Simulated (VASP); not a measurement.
LiCr16 (a cell with a defect): single point with PBEsol

The system is LiCr16 (a cell with a defect).

```xyz
17
Lattice="5.7600 0.0000 0.0000 0.0000 5.7600 0.0000 0.0000 0.0000 5.7600" Properties=species:S:1:pos:R:3 pbc="T T T"
Cr   -0.0039    0.1861   -0.0700
Cr    2.9925    0.0790   -0.1536
Cr    0.0336    3.0235    0.0143
Cr    0.0900    0.3807    2.7809
Cr    1.3066    1.5424    1.6917
Cr    3.3958    3.6350   -0.5362
Cr    2.9208    0.1518    2.6803
Cr    4.4151    1.6532    1.3102
Cr   -0.0604    3.0808    2.7508
Cr    1.5019    4.4815    1.3219
Cr    1.3732    1.8120    4.1197
Cr    2.9239    3.1163    2.8133
Cr    4.3708    4.3707    1.2762
Cr    4.1809    1.6385    4.1907
Cr    1.2818    4.5853    4.2417
Cr    4.5455    4.4557    3.8919
Li    2.3827    2.2383    0.2169
```

```json
{
 "Program": "VASP 6.6.1",
 "Task": "single point",
 "Functional": "PBEsol",
 "Potentials or basis": "VASP PAW PBE potentials, release 64 (Cr_pv, Li_sv)",
 "Cutoff": "520 eV",
 "k mesh": "2 × 2 × 2",
 "Occupations": "fermi-dirac, width 0.15 eV",
 "Spin": "collinear spin, zero start",
 "Starting moments": "[0.0, 0.0, 0.0, 0.0, 0.0, 0.0, 0.0, 0.0, 0.0, 0.0, 0.0, 0.0, 0.0, 0.0, 0.0, 0.0, 0.0] μB",
 "Dipole correction": "no",
 "Further INCAR settings": "LREAL = Auto; ALGO = Normal; EDIFF = 1e-06; NBANDS = 116"
}
```

The largest force is 3.093 eV/Å. The net moment is 0.00 μB per cell. The valence electrons inside the program's atomic spheres are Cr 10.95, 11.03, 11.10, 11.27, 11.35, 11.55, 10.99, 11.06, 11.29, 11.07, 11.19, 11.02, 11.47 (each value once); Li 2.41.

Forces on the atoms (eV/Å):
```
Cr   0.718  0.227 -0.259
Cr  -0.689  0.213 -0.223
Cr   0.263  0.438 -1.171
Cr  -1.254 -2.053  0.200
Cr   0.436 -0.422 -1.656
Cr  -2.077 -0.653  0.418
Cr   0.020  0.344  0.602
Cr  -0.965 -0.923  0.113
Cr   1.742 -0.130 -0.050
Cr  -0.360  0.212  0.235
Cr  -0.117 -1.225  1.054
Cr  -1.055 -0.608 -1.323
Cr   0.642  2.052  1.384
Cr   1.297 -0.564  0.041
Cr   1.125  0.082 -0.297
Cr   0.321  3.072  0.171
Li  -0.048 -0.063  0.762
```

Levels at points of the mesh, in eV from the Fermi level:
Spin up:
```csv
k point,band 94,band 95,band 96,band 97,band 98,band 99,band 100,band 101
"(0.00, 0.00, 0.00)",-0.24,-0.08,0.11,0.13,0.15,0.29,0.34,0.50
"(0.50, 0.00, 0.00)",-0.53,-0.46,-0.27,-0.10,0.09,0.15,0.33,0.39
"(0.00, 0.50, 0.00)",-0.44,-0.36,-0.19,-0.10,0.00,0.14,0.19,0.35
"(0.00, 0.00, 0.50)",-0.51,-0.43,-0.29,-0.14,0.04,0.20,0.23,0.36
"(0.50, 0.50, 0.00)",-0.57,-0.51,-0.42,-0.30,-0.18,-0.07,0.26,0.37
"(0.00, 0.50, 0.50)",-0.64,-0.58,-0.37,-0.18,0.00,0.08,0.24,0.39
"(0.50, 0.00, 0.50)",-0.53,-0.45,-0.36,-0.23,-0.14,0.00,0.28,0.32
"(0.50, 0.50, 0.50)",-1.04,-0.92,-0.64,-0.51,0.01,0.15,0.30,0.56
```
Spin down:
| k point | band 94 | band 95 | band 96 | band 97 | band 98 | band 99 | band 100 | band 101 |
| --- | --- | --- | --- | --- | --- | --- | --- | --- |
| (0.00, 0.00, 0.00) | -0.24 | -0.08 | 0.11 | 0.13 | 0.15 | 0.29 | 0.34 | 0.50 |
| (0.50, 0.00, 0.00) | -0.53 | -0.46 | -0.27 | -0.10 | 0.09 | 0.15 | 0.33 | 0.39 |
| (0.00, 0.50, 0.00) | -0.44 | -0.36 | -0.19 | -0.10 | 0.00 | 0.14 | 0.19 | 0.35 |
| (0.00, 0.00, 0.50) | -0.51 | -0.43 | -0.29 | -0.14 | 0.04 | 0.20 | 0.23 | 0.36 |
| (0.50, 0.50, 0.00) | -0.57 | -0.51 | -0.42 | -0.30 | -0.18 | -0.07 | 0.26 | 0.37 |
| (0.00, 0.50, 0.50) | -0.64 | -0.58 | -0.37 | -0.18 | 0.00 | 0.08 | 0.24 | 0.39 |
| (0.50, 0.00, 0.50) | -0.53 | -0.45 | -0.36 | -0.23 | -0.14 | 0.00 | 0.28 | 0.32 |
| (0.50, 0.50, 0.50) | -1.04 | -0.92 | -0.64 | -0.51 | 0.01 | 0.15 | 0.30 | 0.56 |

Wall time 27 min on 1 thread of Intel(R) Xeon(R) Processor (Emerald Rapids), with other jobs on the host, peak memory 0.54 GiB.

Caveat: the k points lie up to 0.55 Å⁻¹ apart; atoms lie so close that the PAW spheres overlap strongly, which falsifies energies and pressures; no moment was typed at the start, so none could form; the PAW data sets were made with another functional, which shifts forces and pressure a little.
